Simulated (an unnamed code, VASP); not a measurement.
# Two plane-wave programs on Al

File INCAR:

```
SYSTEM = Al
ALGO = Fast ; DIPOL = 0.5 0.5 0.653
EDIFF = 1E-6 ; ENCUT = 520
GGA = PE ; IDIPOL = 3
ISIF = 2 ; ISMEAR = 0
LASPH = .True. ; LCHARG = .False.
LDIPOL = .True. ; LREAL = .False.
LWAVE = .False. ; NBANDS = 30
NELM = 80 ; PREC = Accurate
SIGMA = 0.1
```

KPOINTS

```
k-points
0
Gamma
  7 6 1
  0 0 0
```

POSCAR

```
Al
1.0
    5.2931304608      0.0000000000      0.0000000000
    0.0000000000      5.6802178802      0.0000000000
    0.0000000000      0.0000000000     28.2970942347
Al
12
Direct
    0.8948717640      0.2080217110      0.5605663651
    0.3841425956      0.3424618990      0.5834045763
    0.8856441506      0.6881131788      0.5833083805
    0.3961612973      0.8222255397      0.5604650900
    0.6451796178      0.0915781959      0.6479434573
    0.0640957540      0.4274352437      0.6570053564
    0.5637965330      0.6070673127      0.6567791413
    0.1451465447      0.9431216689      0.6473550403
    0.2806651710      0.1492425348      0.7326279045
    0.7550084149      0.3843578347      0.7371199619
    0.2567455174      0.6470256921      0.7372305106
    0.7818382489      0.8815633439      0.7326014487
```

Input for the unnamed code:

```yaml
crystal:
  lattice:
    - [5.2931304608, 0.0, 0.0]
    - [0.0, 5.6802178802, 0.0]
    - [0.0, 0.0, 28.2970942347]
  atoms:
    - { symbol: Al, position: [0.894871764, 0.208021711, 0.5605663651] }
    - { symbol: Al, position: [0.3841425956, 0.342461899, 0.5834045763] }
    - { symbol: Al, position: [0.8856441506, 0.6881131788, 0.5833083805] }
    - { symbol: Al, position: [0.3961612973, 0.8222255397, 0.56046509] }
    - { symbol: Al, position: [0.6451796178, 0.0915781959, 0.6479434573] }
    - { symbol: Al, position: [0.064095754, 0.4274352437, 0.6570053564] }
    - { symbol: Al, position: [0.563796533, 0.6070673127, 0.6567791413] }
    - { symbol: Al, position: [0.1451465447, 0.9431216689, 0.6473550403] }
    - { symbol: Al, position: [0.280665171, 0.1492425348, 0.7326279045] }
    - { symbol: Al, position: [0.7550084149, 0.3843578347, 0.7371199619] }
    - { symbol: Al, position: [0.2567455174, 0.6470256921, 0.7372305106] }
    - { symbol: Al, position: [0.7818382489, 0.8815633439, 0.7326014487] }
basis:
  ecutwfc: 420
kpoints:
  mp_grid: { grid: [7, 6, 1] }
hamiltonian:
  xc: pbe
scf:
  occupations: { method: gaussian, width: 0.1 }
output:
  forces: true
  stress: true
  eigenvalues: true
  write_density: true
  write_potential: true
  elf: true
  volumetric_format: npy
efield:
  axis: 3
  dipole_correction: true
  ramp_width: 0.04
```

Alike in both runs: task single point; functional PBE; k mesh 7 × 6 × 1; occupations gaussian, width 0.1 eV; no spin polarisation.

|  | VASP | unnamed code |
| --- | --- | --- |
| version | VASP 6.6.1 | unnamed code |
| potentials or method | VASP PAW PBE potentials, release 64 (Al) | scalar-relativistic, plane waves, PAW |
| plane-wave cutoff (eV) | 520 | 420 |
| valence electrons in the cell | 36 | 36 |

|  | VASP | unnamed code | unnamed code less VASP |
| --- | --- | --- | --- |
| gap on the k mesh at the Fermi level (eV) | none | none | - |
| rms of the force components (eV/Å) | 0.229 | 0.229 | +0.0001 |

Atom by atom the forces differ by 0.001 eV/Å (rms over components). A gap of «none» marks a metal or a gap that the smearing closes. The functional is the same, so the differences come from potentials, cutoffs and numerics.

Time and hardware:

- unnamed code: 14 s of wall time on 4 threads of an Intel Xeon Platinum 8375C (Ice Lake), started by `dft run input.yaml --threads 4 --pin off --max-ram 10240MiB --backend cpu --events-out ev --progress --plain --runs-dir out`.

Each run was timed once on a host shared with other jobs, which can slow it. A time includes anything else that the run computed. The unnamed code was a development build. These times show the scale of the cost.
